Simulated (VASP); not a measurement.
Runs of VASP 6.6.1 on MgO. The structure is that of space group Fm-3m (No. 225), or close to it. The cells are those of the table. 

```csv
task,cell,cutoff (eV),gap on the mesh (eV),pressure (GPa)
relaxation of the atoms,"atoms relaxed from a = 2.927 Å, angles 59.3°, 2 atoms",520,5.30,3.7
single point,"a = 2.927 Å, angles 59.3°, 2 atoms",600,5.30,3.4
single point,"a = 2.945 Å, angles 58.9°, 2 atoms",600,5.17,(b)
single point,"a = 2.938 Å, angles 59.1°, 2 atoms",600,5.22,(a)
```

Alike in all rows: level LDA; potentials or basis VASP PAW LDA potentials, release 64 (Mg, O); no spin polarisation; k mesh 9 × 9 × 9; smearing gaussian 0.02 eV.

Problem. Estimate the missing entries.

Solution. (a) 2.3; (b) 1.7.

Caveats: the cell stands under pressure (at least some runs).

Wall times with 2 atoms in the input: LDA relaxation, 9.6 s; LDA single point (3 runs), 8 to 12 s each. They ran on one MPI rank of Intel Xeon 8481C. This isn't a like-for-like benchmark. The hosts were shared, so the times are rough.
